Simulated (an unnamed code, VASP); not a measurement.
## Two plane-wave programs on SnTe

File POSCAR:

```
SnTe
1.0
    0.0000000000      3.1508500000      3.1508500000
    3.1508500000      0.0000000000      3.1508500000
    3.1508500000      3.1508500000      0.0000000000
Te Sn
1 1
Direct
    0.5000000000      0.5000000000      0.5000000000
    0.0000000000      0.0000000000      0.0000000000
```

Contents of INCAR.step1:

```
SYSTEM = SnTe
ALGO = Normal ; EDIFF = 1E-5
ENCUT = 520 ; GGA = PE
ISIF = 2 ; ISMEAR = -1
LASPH = .True. ; LCHARG = .False.
LREAL = .False. ; LWAVE = .True.
NBANDS = 17 ; NELM = 80
PREC = Accurate ; SIGMA = 0.05
```

The input INCAR.step2:

```
SYSTEM = SnTe
ALGO = Normal ; EDIFF = 1E-6
ENCUT = 520 ; GGA = PE
HFSCREEN = 0.2079 ; ISIF = 2
ISMEAR = -1 ; ISTART = 1
LASPH = .True. ; LCHARG = .False.
LHFCALC = .True. ; LREAL = .False.
LWAVE = .False. ; NBANDS = 17
NELM = 80 ; PREC = Accurate
PRECFOCK = Normal ; SIGMA = 0.05
```

KPOINTS

```
k-points
0
Gamma
  4 4 4
  0 0 0
```

input

```
crystal:
  lattice:
    - [0.0, 3.15085, 3.15085]
    - [3.15085, 0.0, 3.15085]
    - [3.15085, 3.15085, 0.0]
  atoms:
    - { symbol: Te, position: [0.5, 0.5, 0.5] }
    - { symbol: Sn, position: [0.0, 0.0, 0.0] }
hamiltonian:
  xc: hse06
  pseudopotentials: { kind: paw }
kpoints:
  mp_grid: { grid: [4, 4, 4] }
scf:
  occupations: { method: fermi_dirac, width: 0.05 }
output:
  forces: true
  stress: true
  eigenvalues: true
  write_density: true
  write_potential: true
  elf: true
  volumetric_format: npy
```

Alike in both runs: task single point; functional HSE06; k mesh 4 × 4 × 4; occupations fermi-dirac, width 0.05 eV; no spin polarisation.

```csv
,VASP,unnamed code
version,VASP 6.6.1,unnamed code
potentials or method,"VASP PAW PBE potentials, release 64 (Te, Sn_d)",unnamed-code PAW
plane-wave cutoff (eV),520,420
valence electrons in the cell,20,30
```

The unnamed code gave:

- pressure (GPa): 1.1

**Question.** Estimate VASP's values.

**Answer.** Pressure (GPa): 0.6.

VASP's potentials hold 20 valence electrons a cell and the unnamed code's 30, so a difference there can come from the potentials and not from the codes.

The k mesh is coarse, so the values compare programs but aren't converged. Spin-orbit coupling is off throughout.

Time and hardware:

- unnamed code: 12 s of wall time on 1 NVIDIA H100 GPU, with 2 threads of an AMD EPYC 7R13 (Zen 3).

Each time is that of a single run on a shared host, so it is rough. A run may also have computed things that aren't shown. The unnamed code was a development build. These times show the scale of the cost.
